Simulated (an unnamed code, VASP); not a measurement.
# Two plane-wave programs on Zn

The input POSCAR:

```
Zn
1.0
    4.4101675356      0.0000000000      0.0000000000
   -2.2050837678      3.8193171208      0.0000000000
    0.0000000000      0.0000000000      2.7134876640
Zn
3
Direct
    1.0000000000      0.0000000000      0.0000000000
    0.3333333333      0.6666666667      0.5000000000
    0.6666666667      0.3333333333      0.5000000000
```

Contents of INCAR.step1:

```
SYSTEM = Zn
PREC = Accurate ; ENCUT = 520
ISMEAR = -1 ; SIGMA = 0.1
LREAL = .False. ; LASPH = .True.
NELM = 100 ; NBANDS = 25
GGA = PE ; ALGO = Normal
EDIFF = 1E-4 ; LWAVE = .True.
LCHARG = .False.
```

Contents of INCAR.step2:

```
SYSTEM = Zn
PREC = Accurate ; ENCUT = 520
EDIFF = 1E-6 ; ISMEAR = -1
SIGMA = 0.1 ; LREAL = .False.
LASPH = .True. ; NELM = 100
ALGO = Normal ; ISIF = 2
LWAVE = .False. ; LCHARG = .False.
METAGGA = R2SCAN ; LMIXTAU = .True.
NBANDS = 25 ; ISTART = 1
```

The input KPOINTS:

```
Automatic mesh
0
Gamma
  10 10 13
  0 0 0
```

Input for the unnamed code:

```yaml
crystal:
  lattice:
    - [4.4101675356, 0.0, 0.0]
    - [-2.2050837678, 3.8193171208, 0.0]
    - [0.0, 0.0, 2.713487664]
  atoms:
    - { symbol: Zn, position: [1.0, 0.0, 0.0] }
    - { symbol: Zn, position: [0.3333333333, 0.6666666667, 0.5] }
    - { symbol: Zn, position: [0.6666666667, 0.3333333333, 0.5] }
hamiltonian:
  xc: r2scan
  pseudopotentials:
    kind: paw
    paw:
      Zn: "pseudopotentials/Zn.paw"
basis:
  ecutwfc: 500
  fft_grid_basis: typed
kpoints:
  mp_grid: { grid: [10, 10, 13], shift: [0, 0, 0] }
magnetization:
  spin_polarized: false
scf:
  occupations: { method: fermi_dirac, width: 0.1 }
  lower_state_search: "off"
output:
  stress: true
  write_density: true
  write_potential: true
  elf: true
  volumetric_format: npy
```

Alike in both runs: task single point; functional r2SCAN; k mesh 10 × 10 × 13; occupations fermi-dirac, width 0.1 eV; no spin polarisation.

|  | VASP | unnamed code |
| --- | --- | --- |
| version | VASP 6.6.1 | unnamed code |
| potentials or method | VASP PAW PBE potentials, release 64 (Zn) | plane waves (500 eV) with PAW, scalar-relativistic |
| plane-wave cutoff (eV) | 520 | 500 |
| valence electrons in the cell | 36 | 36 |

```csv
,VASP,unnamed code,unnamed code less VASP
pressure (GPa),-2.6,-3.0,-0.35
"traceless stress, the component that is largest in VASP (GPa)",0.59,0.43,-0.159
```

VASP's potentials were made for PBE, not for r2SCAN. The functional is the same, so the differences come from potentials, cutoffs and numerics.

Run times:

|  | unnamed code | VASP |
| --- | --- | --- |
| wall time | 27 s | not given |
| run on | 1 thread | 1 core |
| processor | Intel Xeon Platinum 8259CL (Skylake/Cascade Lake) | Intel Xeon Platinum 8488C (Sapphire Rapids) |
| launch command | `dft run input.yaml --threads 1 --pin off --max-ram 3584MiB --backend cpu --events-out ev --progress --plain --runs-dir out` | `mpirun -np 1 vasp_std > vasp.out` |

Each run was timed once on a host shared with other jobs, which can slow it. A time includes anything else that the run computed. The unnamed code was a development build. These times show the scale of the cost.
